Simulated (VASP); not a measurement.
# MoSe2 in VASP: notebook

Runs on MoSe2. Level: PBEsol. Tasks: single point.

Everything below comes from runs of VASP 6.6.1. Logs are shortened: lines on timing, memory, paths and dates and some standing lists are left out, and cuts for length are marked.

## Step 1: The cell of the first run

The cell holds a slab with vacuum, 9 atoms: a = 3.269 Å, b = 3.269 Å, c = 31.438 Å, α = 90.00°, β = 90.00°, γ = 120.00°.

## Step 2: Single point, PBEsol

Input file INCAR:

```
PREC     = Accurate       # precision mode
ENCUT    = 400            # plane-wave cutoff, eV
EDIFF    = 1E-6           # SCF threshold, eV
ISMEAR   = 0              # smearing method
SIGMA    = 0.05           # smearing width, eV
LREAL    = F              # projectors in reciprocal space
LASPH    = T              # aspherical terms in the spheres
NELM     = 120            # most SCF steps
ALGO     = Normal         # electronic algorithm
ISIF     = 2              # what is computed and relaxed
LWAVE    = F              # write WAVECAR
LCHARG   = F              # write CHGCAR
LDIPOL   = T            
IDIPOL   = 3            
DIPOL    = 0.5 0.5 0.500
GGA      = PS             # functional
NBANDS   = 49             # bands
GGA_COMPAT= F            
NELMDL   = -8
```

Input file KPOINTS:

```
Automatic mesh
0
Gamma
  9 9 1
```

Input file POSCAR:

```
MoSe2
1.0
    3.2693322436      0.0000000000      0.0000000000
   -1.6346661218      2.8313247764      0.0000000000
    0.0000000000      0.0000000000     31.4378149134
Se Mo
6 3
Direct
    0.6666666667      0.3333333333      0.2385661987
    0.6666666667      0.3333333333      0.3444455589
    0.3333333333      0.6666666667      0.4470603199
    0.3333333333      0.6666666667      0.5529396801
    0.6666666667      0.3333333333      0.6555544411
    0.6666666667      0.3333333333      0.7614338013
    0.3333333333      0.6666666667      0.2915058788
    0.6666666667      0.3333333333      0.5000000000
    0.3333333333      0.6666666667      0.7084941212
```

Potentials or basis: VASP PAW PBE potentials, release 64 (Se, Mo_sv).

Command:

```
> cat potpaw_PBE.64/Se/POTCAR potpaw_PBE.64/Mo_sv/POTCAR > POTCAR
> mpirun -np 1 vasp_std > vasp.out
```

OUTCAR:

```text
PREC = Accurate
   ENCUT = 400
   EDIFF = 1E-6
   ISMEAR = 0
   LREAL = F
   LASPH = T
   NELM = 120
   ISIF = 2
   GGA = PS
   NELMDL = -8

 ion  position               nearest neighbor table
   1  0.667  0.333  0.239-   7 2.52   7 2.52   7 2.52
   2  0.667  0.333  0.344-   7 2.52   7 2.52   7 2.52
   3  0.333  0.667  0.447-   8 2.52   8 2.52   8 2.52
   4  0.333  0.667  0.553-   8 2.52   8 2.52   8 2.52
   5  0.667  0.333  0.656-   9 2.52   9 2.52   9 2.52
   6  0.667  0.333  0.761-   9 2.52   9 2.52   9 2.52
   7  0.333  0.667  0.292-   2 2.52   1 2.52   2 2.52   1 2.52   2 2.52   1 2.52
   8  0.667  0.333  0.500-   3 2.52   4 2.52   3 2.52   4 2.52   3 2.52   4 2.52
   9  0.333  0.667  0.708-   5 2.52   6 2.52   5 2.52   6 2.52   5 2.52   6 2.52

  LATTYP: Found a hexagonal cell.
 ALAT       =     3.2693322436
 C/A-ratio  =     9.6159743247

  Lattice vectors:

 A1 = (   3.2693322436,   0.0000000000,   0.0000000000)
 A2 = (  -1.6346661218,   2.8313247764,   0.0000000000)
 A3 = (   0.0000000000,   0.0000000000,  31.4378149134)

Analysis of symmetry for initial positions (statically):
=====================================================================
 Subroutine PRICEL returns:
 Original cell was already a primitive cell.

 Routine SETGRP: Setting up the symmetry group for a
 hexagonal supercell.

 Subroutine GETGRP returns: Found 12 space group operations
 (whereof 12 operations were pure point group operations)
 out of a pool of 24 trial point group operations.

The static configuration has the point symmetry D_3h.

Analysis of symmetry for dynamics (positions and initial velocities):
=====================================================================
 Subroutine PRICEL returns:
 Original cell was already a primitive cell.

 Routine SETGRP: Setting up the symmetry group for a
 hexagonal supercell.

 Subroutine GETGRP returns: Found 12 space group operations
 (whereof 12 operations were pure point group operations)
 out of a pool of 24 trial point group operations.

The dynamic configuration has the point symmetry D_3h.

 Subroutine INISYM returns: Found 12 space group operations
 (whereof 12 operations are pure point group operations),
 and found     1 'primitive' translations

----------------------------------------------------------------------------------------

                                     Primitive cell

  volume of cell :     291.0054

  direct lattice vectors                    reciprocal lattice vectors
     3.269332244  0.000000000  0.000000000     0.305872859  0.176595777  0.000000000
    -1.634666122  2.831324776  0.000000000     0.000000000  0.353191555  0.000000000
     0.000000000  0.000000000 31.437814913     0.000000000  0.000000000  0.031808826

  length of vectors
     3.269332244  3.269332244 31.437814913     0.353191555  0.353191555  0.031808826

  position of ions in fractional coordinates (direct lattice)
     0.666666667  0.333333333  0.238566199
     0.666666667  0.333333333  0.344445559
     0.333333333  0.666666667  0.447060320
     0.333333333  0.666666667  0.552939680
     0.666666667  0.333333333  0.655554441
     0.666666667  0.333333333  0.761433801
     0.333333333  0.666666667  0.291505879
     0.666666667  0.333333333  0.500000000
     0.333333333  0.666666667  0.708494121

  ion indices of the primitive-cell ions
   primitive index   ion index
                 1           1
                 2           2
                 3           3
                 4           4
                 5           5
                 6           6
                 7           7
                 8           8
                 9           9

----------------------------------------------------------------------------------------

 KPOINTS: Automatic mesh

Automatic generation of k-mesh.
 Grid dimensions read from file:
 generate k-points for:    9    9    1

 Generating k-lattice:

  Cartesian coordinates                     Fractional coordinates (reciprocal lattice)
     0.033985873  0.019621753  0.000000000     0.111111111 -0.000000000  0.000000000
     0.000000000  0.039243506  0.000000000     0.000000000  0.111111111  0.000000000
     0.000000000  0.000000000  0.031808826     0.000000000  0.000000000  1.000000000

  Length of vectors
     0.039243506  0.039243506  0.031808826

  Shift w.r.t. Gamma in fractional coordinates (k-lattice)
     0.000000000  0.000000000  0.000000000

 Subroutine IBZKPT returns following result:
 ===========================================

 Found     12 irreducible k-points:

 Following reciprocal coordinates:
            Coordinates               Weight
  0.000000  0.000000  0.000000      1.000000
  0.111111  0.000000  0.000000      6.000000
  0.222222 -0.000000  0.000000      6.000000
  0.333333  0.000000  0.000000      6.000000
  0.444444 -0.000000  0.000000      6.000000
  0.111111  0.111111  0.000000      6.000000
  0.222222  0.111111  0.000000     12.000000
  0.333333  0.111111  0.000000     12.000000
  0.444444  0.111111  0.000000      6.000000
  0.222222  0.222222  0.000000      6.000000
  0.333333  0.222222  0.000000     12.000000
  0.333333  0.333333  0.000000      2.000000
   k-points           NKPTS =     12   k-points in BZ     NKDIM =     12   number of bands    NBANDS=     49
   number of dos      NEDOS =    301   number of ions     NIONS =      9
   total plane-waves  NPLWV = 120960
   dimension x,y,z NGX =    24 NGY =   24 NGZ =  210
   dimension x,y,z NGXF=    48 NGYF=   48 NGZF=  420
   ions per type =               6   3
   NGX,Y,Z   is equivalent  to a cutoff of  12.20, 12.20, 11.10 a.u.
   NGXF,Y,Z  is equivalent  to a cutoff of  24.41, 24.41, 22.21 a.u.
 SYSTEM =  unknown system
   PREC   = accura    normal or accurate (medium, high low for compatibility)
   ISTART =      0    job   : 0-new  1-cont  2-samecut
   ICHARG =      2    charge: 1-file 2-atom 10-const
   ISPIN  =      1    spin polarized calculation?
   LNONCOLLINEAR =      F non collinear calculations
   LSORBIT =      F    spin-orbit coupling
   LASPH  =      T    aspherical Exc in radial PAW
   ENCUT  =  400.0 eV  29.40 Ry    5.42 a.u.   5.33  5.33 51.27*2*pi/ulx,y,z
   NELM   =    120;   NELMIN=  2; NELMDL= -8     # of ELM steps
   EDIFF  = 0.1E-05   stopping-criterion for ELM
   LREAL  =      F    real-space projection
[... 7 lines left out ...]
   TEBEG  =    0.0;   TEEND  =   0.0 temperature during run
   PSTRESS=    0.0 pullay stress
   NELECT =      78.0000    total number of electrons
   NUPDOWN=      -1.0000    fix difference up-down
   EMIN   =  10.00;   EMAX   =-10.00  energy-range for DOS
   EFERMI =   0.00;   METHOD = LEGACY
   ISMEAR =     0;   SIGMA  =   0.05  broadening in eV -4-tet -1-fermi 0-gaus
   EFERMI_NEDOS =   21; number of points for ismear=-14 and -15
   IALGO  =     38    algorithm
   IMIX   =      4    mixing-type and parameters
     AMIX     =   0.40;   BMIX     =  1.00
     AMIX_MAG =   1.60;   BMIX_MAG =  1.00
  volume/ion in A,a.u.               =      32.33       218.20
  Fermi-wavevector in a.u.,A,eV,Ry     =   1.055535  1.994672 15.158989  1.114154
  Thomas-Fermi vector in A             =   2.190737
   LORBIT       =      0    0 simple, 1 ext, 2 COOP (PROOUT), +10 PAW based schemes
   GGA     = PS    functional components
   LHFCALC =     F    Hartree Fock is set to
   AEXX    =    0.0000 exact exchange contribution
   IVDW    =     0    specifies the selected vdW correction
   LEPSILON=     F    determine dielectric tensor
   LRPA    =     F    only Hartree local field effects (RPA)
 non-spin polarized calculation
 Gauss-broadening in eV      SIGMA  =   0.05
  energy-cutoff  :      400.00
  volume of cell :      291.01
 maximum number of plane-waves:      5359
 NGX is ok and might be reduce to    24

 dipolmoment           0.000000      0.000000      0.000000 electrons x Angstroem

 number of electron      77.9999999 magnetization

 dipolmoment           0.000000      0.000000     -0.000000 electrons x Angstroem

 Free energy of the ion-electron system (eV)
  ---------------------------------------------------
  ext. energy  EPLUGINS =         0.00000000
  ---------------------------------------------------
  free energy    TOTEN  =       -64.85032085 eV

  energy without entropy =      -64.85032085  energy(sigma->0) =      -64.85032085

 E-fermi :   2.2884     XC(G=0):  -7.0586

 val. band max:        1.9244468827   @ k =   0.0000   0.0000   0.0000
 cond. band min:       3.0870489428   @ k =   0.2222   0.1111   0.0000
 fundamental gap:      1.1626020601
 Fermi energy:         2.2884203882

 k-point     1 :       0.0000    0.0000    0.0000
  band No.  band energies     occupation
      1     -58.9959      2.00000
      2     -58.9945      2.00000
      3     -58.9945      2.00000
      4     -33.2125      2.00000
      5     -33.2113      2.00000
      6     -33.2111      2.00000
[... 41 lines left out ...]
     48       4.9358      0.00000
     49       4.9745      0.00000

 k-point     2 :       0.1111    0.0000    0.0000
  band No.  band energies     occupation
      1     -58.9927      2.00000
      2     -58.9913      2.00000
      3     -58.9913      2.00000
      4     -33.2052      2.00000
      5     -33.2040      2.00000
      6     -33.2039      2.00000
[... 41 lines left out ...]
     48       4.7315      0.00000
     49       4.9375      0.00000

 k-point     3 :       0.2222   -0.0000    0.0000
  band No.  band energies     occupation
      1     -58.9848      2.00000
      2     -58.9834      2.00000
      3     -58.9834      2.00000
      4     -33.1869      2.00000
      5     -33.1857      2.00000
      6     -33.1857      2.00000
[... 457 lines left out ...]
     48       4.7692      0.00000
     49       5.7277      0.00000

 k-point    12 :       0.3333    0.3333    0.0000
  band No.  band energies     occupation
      1     -58.9656      2.00000
      2     -58.9642      2.00000
      3     -58.9642      2.00000
      4     -33.2143      2.00000
      5     -33.2121      2.00000
      6     -33.2121      2.00000
[... 41 lines left out ...]
     48       4.8834      0.00000
     49       6.1684      0.00000

------------------------ aborting loop because EDIFF is reached ----------------------------------------

 vacuum level on the upper side and lower side of the slab       (xc-potential included)        -0.117        -0.117

  FORCE on cell =-STRESS in cart. coord.  units (eV):
  Direction    XX          YY          ZZ          XY          YZ          ZX
  --------------------------------------------------------------------------------------
  -------------------------------------------------------------------------------------
  Total       -0.0533642     -0.0533642      0.0663619      0.0000000      0.0000000      0.0000000
  in kB       -0.2938053     -0.2938053      0.3653663      0.0000000      0.0000000      0.0000000
  external PRESSURE =      -0.0740815 kB  Pullay stress =       0.0000000 kB

 VOLUME and BASIS-vectors are now :
 -----------------------------------------------------------------------------
  energy-cutoff  :      400.00
  volume of cell :      291.01
      direct lattice vectors                 reciprocal lattice vectors
     3.269332244  0.000000000  0.000000000     0.305872859  0.176595777  0.000000000
    -1.634666122  2.831324776  0.000000000     0.000000000  0.353191555  0.000000000
     0.000000000  0.000000000 31.437814913     0.000000000  0.000000000  0.031808826

 POSITION                                       TOTAL-FORCE (eV/Angst)
 -----------------------------------------------------------------------------------
      1.63467      0.94377      7.50000        -0.000000      0.000000     -0.015081
      1.63467      0.94377     10.82862        -0.000000     -0.000000      0.051370
     -0.00000      1.88755     14.05460         0.000000     -0.000000     -0.049069
     -0.00000      1.88755     17.38322        -0.000000      0.000000      0.049069
      1.63467      0.94377     20.60920        -0.000000     -0.000000     -0.051370
      1.63467      0.94377     23.93781        -0.000000      0.000000      0.015081
     -0.00000      1.88755      9.16431         0.000000      0.000000     -0.037971
      1.63467      0.94377     15.71891         0.000000      0.000000      0.000000
     -0.00000      1.88755     22.27351         0.000000     -0.000000      0.037971
 -----------------------------------------------------------------------------------
    total drift:                                0.000000     -0.000000     -0.000000

  FREE ENERGIE OF THE ION-ELECTRON SYSTEM (eV)
  ---------------------------------------------------
  free  energy   TOTEN  =       -64.8503208496 eV

  energy  without entropy=      -64.8503208496  energy(sigma->0) =      -64.85032085

 vacuum level on the upper side and lower side of the slab         6.957         6.957
```

It took 8.2 min on 1 thread of AMD EPYC 7R13, shared host; peak memory 0.37 GiB.

What came out:

| Property | Result |
| --- | --- |
| Free energy | -64.8503 eV |
| Largest force | 0.051 eV/Å |
| Band gap on the k mesh | 1.16 eV (least direct gap 1.52 eV) |

Forces in eV/Å, atoms in the order of the input:
```
Se   0.000  0.000 -0.015
Se   0.000  0.000  0.051
Se   0.000  0.000 -0.049
Se   0.000  0.000  0.049
Se   0.000  0.000 -0.051
Se   0.000  0.000  0.015
Mo   0.000  0.000 -0.038
Mo   0.000  0.000  0.000
Mo   0.000  0.000  0.038
```

Levels at points of the mesh, in eV from the valence-band top:
```csv
k point,band 37,band 38,band 39,band 40,band 41,band 42
"(0.00, 0.00, 0.00)",-0.82,-0.26,0.00,2.72,2.72,2.74
```

Caveat: the PAW data sets were made with another functional, which shifts forces and pressure a little.

(Part 1 of 2 ends here.)
